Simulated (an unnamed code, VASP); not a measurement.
# One calculation of Ga2BSb3, two programs

```
Ga B Sb
1.0
     3.19009    0.00000    0.00000
     0.00000    3.19009    0.00000
     0.00000    0.00000   15.46642
Ga B Sb
2 1 3
Direct
  0.50000 0.50000 0.85387
  0.50000 0.50000 0.14613
  0.00000 0.00000 0.50000
  0.00000 0.00000 0.00000
  0.00000 0.00000 0.36023
  0.00000 0.00000 0.63977
```

Alike in both runs: functional PBE; k mesh 6 × 6 × 2; occupations gaussian, width 0.1 eV; no spin polarisation.

The unnamed code relaxed the structure, and its values are those at the end. VASP's run is a single point on that final structure, the one shown.

```csv
,VASP,unnamed code
version,VASP 6.6.1,unnamed code
potentials or method,"VASP PAW PBE potentials, release 64 (Ga_d, B, Sb)","scalar-relativistic, plane waves, PAW"
plane-wave cutoff (eV),520,420
valence electrons in the cell,44,74
```

```csv
,VASP,unnamed code,unnamed code less VASP
gap on the k mesh at the Fermi level (eV),none,none,-
pressure (GPa),0.1,0.0,-0.13
rms of the force components (eV/Å),0.035,0.009,-0.0256
```

A gap of «none» marks a metal or a gap that the smearing closes. With one functional, cell and mesh, what is left measures potentials, basis and numerics. VASP's potentials hold 44 valence electrons a cell and the unnamed code's 74, so a difference there can come from the potentials and not from the codes.

Neither program's run includes spin-orbit coupling.

Cost of the runs:

|  | unnamed code | VASP |
| --- | --- | --- |
| wall time | 226 s | not given |
| run on | 1 thread | 1 core |
| processor | Intel Xeon at 2.7 GHz | AMD EPYC 9R45 (Zen 5) |
| launch command | `dft run input.yaml --threads 1 --pin off --max-ram 2560MiB --backend cpu --events-out ev --progress --plain --runs-dir out` | `mpirun -np 1 vasp_std > vasp.out` |

Each time is that of a single run on a shared host, so it is rough. The unnamed code's time covers its whole relaxation, of 14 steps. The unnamed code was a development build. These times show the scale of the cost.
